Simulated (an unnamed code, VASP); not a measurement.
Al4Cu: VASP beside the unnamed code

```
Al Cu
1.0
     3.30576   -3.47128    0.00000
     3.30576    3.47128    0.00000
     0.00000    0.00000    2.96848
Al Cu
4 1
Cartesian
  3.3058 -2.1564 1.4842
  3.3058 2.1564 1.4842
  1.8856 0.0000 0.0000
  4.7259 0.0000 0.0000
  0.0000 0.0000 0.0000
```

Change from the starting cell: species swapped into the OsCl4 type (Cmmm, No. 65).

Alike in both runs: task relaxation of cell and atoms; functional PBE; k mesh 4 × 4 × 6; occupations gaussian, width 0.1 eV; no spin polarisation.

|  | VASP | unnamed code |
| --- | --- | --- |
| version | VASP 6.6.1 | unnamed code |
| potentials or method | VASP PAW PBE potentials, release 64 (Al, Cu), cutoff 600 eV | scalar-relativistic, plane waves, PAW |
| valence electrons in the cell | 23 | 31 |

```csv
,VASP,unnamed code,unnamed code less VASP
"gap on the k mesh at the Fermi level, each at its own relaxed structure (eV)",none,none,-
relaxed volume (Å³/atom),17.51,17.51,+0.001
relaxed cell length with the largest relative difference (Å),2.782,2.780,-0.0015
```

A gap of «none» marks a metal or a gap that the smearing closes. VASP's potentials hold 23 valence electrons a cell and the unnamed code's 31, so a difference there can come from the potentials and not from the codes.

Noted on VASP's run: the volume moved by over 15 %.

Run times:

- unnamed code: 38 s of wall time on 1 thread of an Arm Neoverse V2, started by `dft run input.yaml --threads 1 --pin off --max-ram 2560MiB --backend cpu --events-out ev --progress --plain --runs-dir out`.

Each time is that of a single run on a shared host, so it is rough. The unnamed code's time covers its whole relaxation, of 12 steps. The unnamed code was a development build. These times show the scale of the cost.
